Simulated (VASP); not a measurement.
# AlN in VASP: notebook, part 2 of 2

VASP 6.6.1. Earlier steps stand in the parts before.

### 4 Single point, PBE

This run uses another cell than the first one.

INCAR

```
PREC = Accurate
ENCUT = 520
EDIFF = 1E-6
ISMEAR = 0
SIGMA = 0.02
LREAL = F
LASPH = T
NELM = 120
ALGO = Normal
ISIF = 2
LWAVE = F
LCHARG = T
LDIPOL = T
IDIPOL = 3
DIPOL = 0.5 0.5 0.500
GGA = PE
LELF = T
LVHAR = T
LVACPOTAV = T
NBANDS = 11
GGA_COMPAT = F
NELMDL = -8
```

KPOINTS

```
Automatic mesh
0
Gamma
  9 9 1
```

POSCAR

```
AlN
1.0
    3.2330000000      0.0000000000      0.0000000000
   -1.6165000000      2.7998601304      0.0000000000
    0.0000000000      0.0000000000     28.0000000000
Al N
1 1
Direct
    0.3333333333      0.6666666667      0.5127500000
    0.6666666667      0.3333333333      0.4872500000
```

Potentials or basis: VASP PAW PBE potentials, release 64 (Al, N).

Run with:

```bash
$ cat potpaw_PBE.64/Al/POTCAR potpaw_PBE.64/N/POTCAR > POTCAR
$ mpirun -np 1 vasp_std > vasp.out
```

OUTCAR:

```text
PREC = Accurate
   ENCUT = 520
   EDIFF = 1E-6
   ISMEAR = 0
   LREAL = F
   LASPH = T
   NELM = 120
   ISIF = 2
   GGA = PE
   NELMDL = -8

 ion  position               nearest neighbor table
   1  0.333  0.667  0.513-   2 2.00   2 2.00   2 2.00
   2  0.667  0.333  0.487-   1 2.00   1 2.00   1 2.00

  LATTYP: Found a hexagonal cell.
 ALAT       =     3.2330000000
 C/A-ratio  =     8.6606866687

  Lattice vectors:

 A1 = (   3.2330000000,   0.0000000000,   0.0000000000)
 A2 = (  -1.6165000000,   2.7998601304,   0.0000000000)
 A3 = (   0.0000000000,   0.0000000000,  28.0000000000)

Analysis of symmetry for initial positions (statically):
=====================================================================
 Subroutine PRICEL returns:
 Original cell was already a primitive cell.

 Routine SETGRP: Setting up the symmetry group for a
 hexagonal supercell.

 Subroutine GETGRP returns: Found  6 space group operations
 (whereof  6 operations were pure point group operations)
 out of a pool of 24 trial point group operations.

The static configuration has the point symmetry C_3v.

Analysis of symmetry for dynamics (positions and initial velocities):
=====================================================================
 Subroutine PRICEL returns:
 Original cell was already a primitive cell.

 Routine SETGRP: Setting up the symmetry group for a
 hexagonal supercell.

 Subroutine GETGRP returns: Found  6 space group operations
 (whereof  6 operations were pure point group operations)
 out of a pool of 24 trial point group operations.

The dynamic configuration has the point symmetry C_3v.

 Subroutine INISYM returns: Found  6 space group operations
 (whereof  6 operations are pure point group operations),
 and found     1 'primitive' translations

----------------------------------------------------------------------------------------

                                     Primitive cell

[... 105 lines left out ...]
   IVDW    =     0    specifies the selected vdW correction
   LEPSILON=     F    determine dielectric tensor
   LRPA    =     F    only Hartree local field effects (RPA)
 non-spin polarized calculation
 Gauss-broadening in eV      SIGMA  =   0.02
  energy-cutoff  :      520.00
  volume of cell :      253.45
 maximum number of plane-waves:      6894
   NGX = 13   NGY = 13   NGZ =105

 number of electron       8.0000002 magnetization

 dipolmoment           0.000000      0.000000     -0.178792 electrons x Angstroem

 Free energy of the ion-electron system (eV)
  ---------------------------------------------------
  ext. energy  EPLUGINS =         0.00000000
  ---------------------------------------------------
  free energy    TOTEN  =       -12.17764728 eV

  energy without entropy =      -12.17764728  energy(sigma->0) =      -12.17764728

 E-fermi :  -4.4155     XC(G=0):  -1.5686

 val. band max:       -4.5316959922   @ k =   0.0000   0.0000   0.0000
 cond. band min:      -3.4012862478   @ k =   0.0000   0.0000   0.0000
 fundamental gap:      1.1304097444
 Fermi energy:        -4.4155327603

 k-point     1 :       0.0000    0.0000    0.0000
  band No.  band energies     occupation
      1     -17.6225      2.00000
      2      -7.7045      2.00000
      3      -4.5317      2.00000
      4      -4.5317      2.00000
      5      -3.4013      0.00000
      6      -0.8990      0.00000
      7      -0.3557      0.00000
      8       0.5152      0.00000
      9       1.5062      0.00000
     10       2.4323      0.00000
     11       2.7406      0.00000
[... 141 lines left out ...]
 k-point    12 :       0.3333    0.3333    0.0000
  band No.  band energies     occupation
      1     -16.3252      2.00000
      2      -7.8794      2.00000
      3      -7.3543      2.00000
      4      -4.8956      2.00000
      5      -1.5340      0.00000
      6       0.2032      0.00000
      7       2.2105      0.00000
      8       5.1712      0.00000
      9       5.2027      0.00000
     10       5.5513      0.00000
     11       5.8444      0.00000

------------------------ aborting loop because EDIFF is reached ----------------------------------------

  FORCE on cell =-STRESS in cart. coord.  units (eV):
  Direction    XX          YY          ZZ          XY          YZ          ZX
  --------------------------------------------------------------------------------------
  -------------------------------------------------------------------------------------
  Total       -3.6769570     -3.6769570     -3.1544567     -0.0000000      0.0000000     -0.0000000
  in kB      -23.2433681    -23.2433681    -19.9404558     -0.0000000      0.0000000     -0.0000000
  external PRESSURE =     -22.1423973 kB  Pullay stress =       0.0000000 kB

 VOLUME and BASIS-vectors are now :
 -----------------------------------------------------------------------------
  energy-cutoff  :      520.00
  volume of cell :      253.45
      direct lattice vectors                 reciprocal lattice vectors
     3.233000000  0.000000000  0.000000000     0.309310238  0.178580349  0.000000000
    -1.616500000  2.799860130  0.000000000     0.000000000  0.357160699  0.000000000
     0.000000000  0.000000000 28.000000000     0.000000000  0.000000000  0.035714286

 POSITION                                       TOTAL-FORCE (eV/Angst)
 -----------------------------------------------------------------------------------
     -0.00000      1.86657     14.35700        -0.000000     -0.000000     -4.418039
      1.61650      0.93329     13.64300         0.000000      0.000000      4.418039
 -----------------------------------------------------------------------------------
    total drift:                               -0.000000      0.000000      0.000061

  FREE ENERGIE OF THE ION-ELECTRON SYSTEM (eV)
  ---------------------------------------------------
  free  energy   TOTEN  =       -12.1776472847 eV

  energy  without entropy=      -12.1776472847  energy(sigma->0) =      -12.17764728

 vacuum level on the upper side and lower side of the slab        -0.778         2.797
```

stdout:

```text
POSCAR found type information on POSCAR AlN
 POSCAR found :  2 types and       2 ions
 scaLAPACK will be used
 LDA part: xc-table for (Slater+PW92), standard interpolation
 POSCAR, INCAR and KPOINTS ok, starting setup
 FFT: planning ... GRIDC
 FFT: planning ... GRID_SOFT
 FFT: planning ... GRID
 WAVECAR not read
 entering main loop
 -----------------------------------------------------------------------------
|                                                                             |
|           W    W    AA    RRRRR   N    N  II  N    N   GGGG   !!!           |
|           W    W   A  A   R    R  NN   N  II  NN   N  G    G  !!!           |
|           W    W  A    A  R    R  N N  N  II  N N  N  G       !!!           |
|           W WW W  AAAAAA  RRRRR   N  N N  II  N  N N  G  GGG   !            |
|           WW  WW  A    A  R   R   N   NN  II  N   NN  G    G                |
|           W    W  A    A  R    R  N    N  II  N    N   GGGG   !!!           |
|                                                                             |
|     Did not find any points to average over, which means that no vacuum     |
|     field-free region was found. Please increase the size of  your cell     |
|     in the dimension of the dipole correction to obtain accurate            |
|     workfunction values.                                                    |
|                                                                             |
 -----------------------------------------------------------------------------
```

It took 52 s on 1 thread of Intel Xeon 8481C, shared host; peak memory 0.34 GiB.

Results:

```
Free energy            : -12.1776 eV
Largest force          : 4.418 eV/Å
Band gap on the k mesh : 1.13 eV
```

Forces on the atoms (eV/Å):
```
Al   0.000  0.000 -4.418
N    0.000  0.000  4.418
```

### 5 Single point, PBE

This run uses another cell than the first one.

INCAR

```
ALGO = Normal
DIPOL = 0.5 0.5 0.500
EDIFF = 1E-6
ENCUT = 520
GGA = PE
GGA_COMPAT = False
IDIPOL = 3
ISIF = 2
ISMEAR = 0
LASPH = True
LCHARG = False
LDIPOL = True
LREAL = False
LWAVE = False
NBANDS = 11
NELM = 120
NELMDL = -8
PREC = Accurate
SIGMA = 0.02
```

KPOINTS

```
k-points
0
Gamma
  9 9 1
```

POSCAR

```
AlN
1.0
    2.9820000000      0.0000000000      0.0000000000
   -1.4910000000      2.5824877541      0.0000000000
    0.0000000000      0.0000000000     28.0000000000
Al N
1 1
Direct
    0.3333333333      0.6666666667      0.5076607143
    0.6666666667      0.3333333333      0.4923392857
```

Run with:

```bash
$ cat potpaw_PBE.64/Al/POTCAR potpaw_PBE.64/N/POTCAR > POTCAR
$ mpirun -np 1 vasp_std > vasp.out
```

Wall time 54 s (1 thread of Intel Xeon 8481C, shared host); peak memory 0.33 GiB.

Results (log left out):

- Free energy: -13.1851 eV
- Largest force: 2.033 eV/Å
- Band gap on the k mesh: 1.97 eV (least direct gap 2.03 eV)

Forces on the atoms (eV/Å):
```
Al   0.000  0.000 -2.033
N    0.000  0.000  2.033
```

Levels at points of the mesh, in eV from the valence-band top:
| k point | band 1 | band 2 | band 3 | band 4 | band 5 | band 6 | band 7 | band 8 |
| --- | --- | --- | --- | --- | --- | --- | --- | --- |
| (0.00, 0.00, 0.00) | -13.89 | -2.87 | -0.06 | -0.06 | 1.97 | 4.16 | 4.66 | 5.60 |

### 6 The runs side by side

```csv
cell,gap on the mesh (eV),largest force (eV/Å)
"a = 2.931, b = 2.931, c = 28.000 Å, angles 90.0, 90.0, 120.0°, 2 atoms, atomic positions A",1.12,2.65
"a = 3.233, b = 3.233, c = 28.000 Å, angles 90.0, 90.0, 120.0°, 2 atoms, atomic positions B",0.50,5.29
"a = 3.233, b = 3.233, c = 28.000 Å, angles 90.0, 90.0, 120.0°, 2 atoms, atomic positions C",1.13,4.42
"a = 2.982, b = 2.982, c = 28.000 Å, angles 90.0, 90.0, 120.0°, 2 atoms, atomic positions D",1.97,2.03
```

Alike in all rows: task single point; level PBE; potentials or basis VASP PAW PBE potentials, release 64 (Al, N); no spin polarisation; k mesh 9 × 9 × 1; cutoff (eV) 520; smearing gaussian 0.02 eV.

Caveats: semilocal functionals underestimate gaps, and a narrow one can read as zero (at least some runs).

Absolute energies hang on the potentials; compare differences alone.
